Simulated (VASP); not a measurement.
# Al6W in VASP: further runs, part 2 of 2

VASP 6.6.1.

## 3. Relaxation of cell and atoms, PBE

This run uses another cell than the first one, of 17.01 Å³/atom.

Contents of INCAR:

```
SYSTEM = Al6W
PREC = Accurate
ENCUT = 500
EDIFF = 1E-7
ISMEAR = 0
SIGMA = 0.1
LREAL = .FALSE.
LASPH = .TRUE.
NELM = 120
ALGO = Normal
ISIF = 3
LWAVE = .FALSE.
LCHARG = .FALSE.
GGA = PE
IBRION = 2
NSW = 100
EDIFFG = -0.01
GGA_COMPAT = .FALSE.
NELMIN = 4
```

Contents of KPOINTS:

```
Automatic mesh
0
G
  6 6 8
  0 0 0
```

Contents of POSCAR:

```
Al6W
1.0
    5.6150304165      0.0000000000      0.0000000000
    0.0000000000      5.6150304165      0.0000000000
    0.0000000000      0.0000000000      3.7760912863
Al W
6 1
Direct
    0.2566128705      0.2566128705      0.0000000000
    0.7433871295      0.7433871295      0.0000000000
    0.7433871295      0.2566128705      0.0000000000
    0.2566128705      0.7433871295      0.0000000000
    0.5000000000      0.0000000000      0.5000000000
    0.0000000000      0.5000000000      0.5000000000
    0.0000000000      0.0000000000      0.5000000000
```

Potentials or basis: VASP PAW PBE potentials, release 64 (Al, W_sv).

Launch:

```console
cat potpaw_PBE.64/Al/POTCAR potpaw_PBE.64/W_sv/POTCAR > POTCAR
mpirun -np 1 vasp_std > vasp.out
```

It took 13 min on 1 thread of Intel Xeon 8259CL, shared host; peak memory 0.29 GiB.

The run converged. Its results:

```yaml
Free_energy: -36.0162 eV
Relaxed_volume: 16.95 Å³/atom
Relaxed_cell: a = 5.622 Å, b = 5.622 Å, c = 3.755 Å, α = 90.00°, β = 90.00°, γ = 90.00°
Space_group_after_relaxing_to_0.1_Å: P4/mmm (No. 123)
Energy_gained_by_relaxing: 0.3 meV/atom
Ionic_steps: 7
Pressure_after_relaxing: 0.0 GPa
Largest_force_after_relaxing: 0.006 eV/Å
Band_gap_on_the_k_mesh: zero (bands 16 and 17 overlap by 1.80 eV)
```

Forces in eV/Å, atoms in the order of the input:
```
Al   0.004  0.004  0.000
Al  -0.004 -0.004  0.000
Al  -0.004  0.004  0.000
Al   0.004 -0.004  0.000
Al   0.000  0.000  0.000
Al   0.000  0.000  0.000
W    0.000  0.000  0.000
```

The path:
```tsv
step	energy change (eV)	largest force (eV/Å)	pressure (GPa)	volume (Å³)
1	0.0000	0.0848	-0.16	119.05
2	-0.0012	0.0423	0.05	118.76
3	-0.0015	0.0152	0.19	118.57
4	-0.0017	0.0165	-0.12	118.84
5	-0.0017	0.0089	-0.04	118.78
6	-0.0018	0.0041	-0.02	118.75
7	-0.0018	0.0056	0.02	118.68
```

Final structure:
```xyz
7
Lattice="5.6221 0.0000 0.0000 0.0000 5.6221 0.0000 0.0000 0.0000 3.7547" Properties=species:S:1:pos:R:3 pbc="T T T"
Al    1.4487    1.4487    3.7547
Al    4.1734    4.1734    0.0000
Al    4.1734    1.4487    0.0000
Al    1.4487    4.1734    0.0000
Al    2.8111    0.0000    1.8773
Al    0.0000    2.8111    1.8773
W     0.0000    0.0000    1.8773
```

Levels at points of the mesh, in eV from the Fermi level:
```
           k point  band 14  band 15  band 16  band 17  band 18  band 19
(0.00, 0.00, 0.00)    -1.41    -1.41    -1.10    -0.06     0.65     1.87
(0.50, 0.00, 0.00)    -0.78    -0.33    -0.21    -0.19     1.91     2.17
(0.50, 0.50, 0.00)    -0.59     0.94     0.94     1.38     1.38     1.81
(0.00, 0.00, 0.50)    -2.19    -1.34    -1.34     0.00     0.92     1.16
(0.50, 0.00, 0.50)    -2.64    -2.12    -1.12    -0.86     0.88     1.40
(0.50, 0.50, 0.50)    -1.28    -1.28     0.55     0.91     1.25     1.31
```

Caveat: spin-orbit coupling is left out, which moves the levels of the heavy elements.

## 4. Relaxation of shape and atoms at fixed volume, PBE (17.47 Å³/atom)

This run uses another cell than the first one, of 17.47 Å³/atom.

Contents of INCAR:

```
  PREC = Accurate
  ENCUT = 500
  EDIFF = 1E-7
  ISMEAR = 0
  SIGMA = 0.1
  LREAL = False
  LASPH = True
  NELM = 120
  ALGO = Normal
  ISIF = 4
  LWAVE = False
  LCHARG = False
  GGA = PE
  IBRION = 2
  NSW = 50
  EDIFFG = -0.01
  GGA_COMPAT = False
  NELMIN = 4
```

Contents of KPOINTS:

```
regular mesh
0
Gamma
  6 6 8
```

Contents of POSCAR:

```
Al6W
1.0
    5.6778353843      0.0000000000      0.0000000000
    0.0000000000      5.6778353843      0.0000000000
    0.0000000000      0.0000000000      3.7923297230
Al W
6 1
Direct
    0.7576743037      0.7576743037      0.0000000000
    0.2423256963      0.2423256963      0.0000000000
    0.2423256963      0.7576743037      0.0000000000
    0.7576743037      0.2423256963      0.0000000000
    0.5000000000      0.0000000000      0.5000000000
    0.0000000000      0.5000000000      0.5000000000
    0.5000000000      0.5000000000      0.5000000000
```

Launch:

```console
cat potpaw_PBE.64/Al/POTCAR potpaw_PBE.64/W_sv/POTCAR > POTCAR
mpirun -np 1 vasp_std > vasp.out
```

It took 8.7 min on 1 thread of Intel Xeon 8259CL, shared host; peak memory 0.29 GiB.

Results (log left out):

| Property | Result |
| --- | --- |
| Free energy | -35.9830 eV |
| Energy gained by relaxing | 0.3 meV/atom |
| Ionic steps | 5 |
| Pressure after relaxing | -3.0 GPa |
| Largest force after relaxing | 0.007 eV/Å |
| Band gap on the k mesh | zero (bands 16 and 17 overlap by 1.75 eV) |

Forces in eV/Å, atoms in the order of the input:
```
Al   0.005  0.005  0.000
Al  -0.005 -0.005  0.000
Al  -0.005  0.005  0.000
Al   0.005 -0.005  0.000
Al   0.000  0.000  0.000
Al   0.000  0.000  0.000
W    0.000  0.000  0.000
```

Step by step:
```csv
step,energy change (eV),largest force (eV/Å),pressure (GPa),volume (Å³)
1,0.0000,0.0655,-3.12,122.26
2,-0.0011,0.0351,-3.06,122.26
3,-0.0018,0.0074,-2.98,122.26
4,-0.0018,0.0176,-2.96,122.26
5,-0.0020,0.0073,-2.96,122.26
```

Final structure:
```
CELL_PARAMETERS angstrom
5.66306 0.00000 0.00000
0.00000 5.66306 0.00000
0.00000 0.00000 3.81214
ATOMIC_POSITIONS crystal
Al 0.75669 0.75669 0.00000
Al 0.24331 0.24331 0.00000
Al 0.24331 0.75669 0.00000
Al 0.75669 0.24331 0.00000
Al 0.50000 0.00000 0.50000
Al 0.00000 0.50000 0.50000
W 0.50000 0.50000 0.50000
```

Levels at points of the mesh, in eV from the Fermi level:
| k point | band 12 | band 13 | band 14 | band 15 | band 16 | band 17 | band 18 | band 19 | band 20 |
| --- | --- | --- | --- | --- | --- | --- | --- | --- | --- |
| (0.00, 0.00, 0.00) | -1.94 | -1.94 | -1.43 | -1.43 | -1.19 | -0.06 | 0.71 | 1.77 | 3.27 |
| (0.50, 0.00, 0.00) | -2.09 | -1.37 | -0.78 | -0.29 | -0.29 | -0.16 | 1.76 | 2.08 | 2.61 |
| (0.50, 0.50, 0.00) | -1.98 | -1.23 | -0.50 | 0.95 | 0.95 | 1.42 | 1.42 | 1.65 | 1.96 |
| (0.00, 0.00, 0.50) | -2.99 | -2.76 | -2.11 | -1.30 | -1.30 | 0.02 | 0.79 | 1.17 | 1.17 |
| (0.50, 0.00, 0.50) | -3.01 | -2.80 | -2.63 | -2.09 | -1.07 | -0.81 | 0.71 | 1.36 | 1.49 |
| (0.50, 0.50, 0.50) | -4.35 | -2.18 | -1.23 | -1.23 | 0.57 | 0.75 | 1.29 | 1.30 | 2.37 |

Caveat: spin-orbit coupling is left out, which moves the levels of the heavy elements.

## 5. Single point, PBE

This run uses another cell than the first one, of 17.01 Å³/atom.

Contents of INCAR:

```
SYSTEM = Al6W
ALGO = Normal
EDIFF = 1E-6
ENCUT = 500
GGA = PE
GGA_COMPAT = .FALSE.
ISIF = 2
ISMEAR = 0
LASPH = .TRUE.
LCHARG = .FALSE.
LREAL = .FALSE.
LWAVE = .FALSE.
NBANDS = 25
NELM = 120
PREC = Accurate
SIGMA = 0.2
```

Contents of KPOINTS:

```
k-points
0
G
  3 3 3
  0 0 0
```

Contents of POSCAR:

```
Al6W
1.0
    5.6150304165      0.0000000000      0.0000000000
    0.0000000000      5.6150304165      0.0000000000
    0.0000000000      0.0000000000      3.7760912863
Al W
6 1
Direct
    0.2566128705      0.2566128705      0.2577658051
    0.7433871295      0.7433871295      0.2577658051
    0.7433871295      0.2566128705      0.2577658051
    0.2566128705      0.7433871295      0.2577658051
    0.5000000000      0.0000000000      0.7574773233
    0.0000000000      0.5000000000      0.7574773233
    0.0000000000      0.0000000000      0.7576441330
```

Launch:

```console
cat potpaw_PBE.64/Al/POTCAR potpaw_PBE.64/W_sv/POTCAR > POTCAR
mpirun -np 1 vasp_std > vasp.out
```

It took 21 s on 1 thread of Intel Xeon (Emerald Rapids), shared host; peak memory 0.21 GiB.

It converged, with:

* Free energy: -35.9189 eV
* Pressure: 0.1 GPa
* Largest force: 0.021 eV/Å
* Band gap on the k mesh: zero (bands 16 and 17 overlap by 0.75 eV)

Forces in eV/Å, atoms in the order of the input:
```
Al   0.015  0.015 -0.005
Al  -0.015 -0.015 -0.005
Al  -0.015  0.015 -0.005
Al   0.015 -0.015 -0.005
Al   0.000  0.000  0.007
Al   0.000  0.000  0.007
W    0.000  0.000  0.005
```

Stress tensor (GPa, compression positive):
```
 0.20  0.00  0.00
 0.00  0.20  0.00
 0.00  0.00 -0.12
```

Levels at points of the mesh, in eV from the Fermi level:
| k point | band 12 | band 13 | band 14 | band 15 | band 16 | band 17 | band 18 | band 19 | band 20 | band 21 |
| --- | --- | --- | --- | --- | --- | --- | --- | --- | --- | --- |
| (0.00, 0.00, 0.00) | -1.96 | -1.96 | -1.42 | -1.42 | -1.17 | -0.05 | 0.69 | 1.80 | 3.43 | 3.78 |

Caveat: the k points lie up to 0.55 Å⁻¹ apart, too coarse for converged energies and pressures of a metal; spin-orbit coupling is left out, which moves the levels of the heavy elements.

## 6. Summary

| task | cell | k mesh | smearing | gap on the mesh (eV) | pressure (GPa) | largest force (eV/Å) |
| --- | --- | --- | --- | --- | --- | --- |
| relaxation of shape and atoms at fixed volume | relaxed from a = 5.565, b = 5.565, c = 3.717 Å, 7 atoms, atomic positions A | 6 × 6 × 8 | gaussian 0.1 eV | none | 3.5 | 0.01 |
| relaxation of cell and atoms | relaxed from a = 5.615, b = 5.615, c = 3.776 Å, 7 atoms, atomic positions B | 6 × 6 × 8 | gaussian 0.1 eV | none | 0.0 | 0.01 |
| relaxation of shape and atoms at fixed volume | relaxed from a = 5.678, b = 5.678, c = 3.792 Å, 7 atoms, atomic positions A | 6 × 6 × 8 | gaussian 0.1 eV | none | -3.0 | 0.01 |
| single point | a = 5.615, b = 5.615, c = 3.776 Å, 7 atoms, atomic positions C | 3 × 3 × 3 | gaussian 0.2 eV | none | 0.1 | 0.02 |

Alike in all rows: level PBE; potentials or basis VASP PAW PBE potentials, release 64 (Al, W_sv); no spin polarisation; cutoff (eV) 500.

Caveats: some runs use coarse meshes; spin-orbit coupling is left out, which moves the levels of the heavy elements.

Absolute energies hang on the potentials; compare differences alone.
